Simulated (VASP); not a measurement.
Set up this calculation in VASP 6.6.1, as the native input.

| Quantity | Value |
| --- | --- |
| Task | single point |
| Functional | LDA |
| Potentials or basis | VASP PAW LDA potentials, release 64 (Al) |
| Cutoff | 500 eV |
| k mesh | 9 × 9 × 9 |
| Occupations | fermi-dirac, width 0.1 eV |
| Spin | no spin polarisation |
| Dipole correction | no |
| Further INCAR settings | ALGO = Normal; EDIFF = 1e-06; NBANDS = 8 |

The structure of Al lies in POSCAR:

```
Al
1.0
    3.3798180000      0.0000000000      0.0000000000
    0.0000000000      3.3798180000      0.0000000000
    0.0000000000      0.0000000000      3.3798180000
Al
1
Direct
    0.0000000000      0.0000000000      0.0000000000
```

These files were run (other wordings do the same):

INCAR

```
SYSTEM = Al
PREC = Accurate ; ENCUT = 500
EDIFF = 1E-6 ; ISMEAR = -1
SIGMA = 0.1 ; LREAL = .FALSE.
LASPH = .TRUE. ; NELM = 120
ALGO = Normal ; ISIF = 2
LWAVE = .FALSE. ; LCHARG = .FALSE.
NBANDS = 8 ; GGA_COMPAT = .FALSE.
```

KPOINTS

```
regular mesh
0
G
  9 9 9
  0 0 0
```

Potentials or basis: VASP PAW LDA potentials, release 64 (Al).

Launch:

```sh
$ cat potpaw_LDA.64/Al/POTCAR > POTCAR
$ mpirun -np 1 vasp_std > vasp.out
```

Results of the run:

```
Pressure : -8.3 GPa
```

Run time: 14 s on 1 thread of AMD EPYC 7R13, with other jobs on the host, peak memory 0.1 GiB.
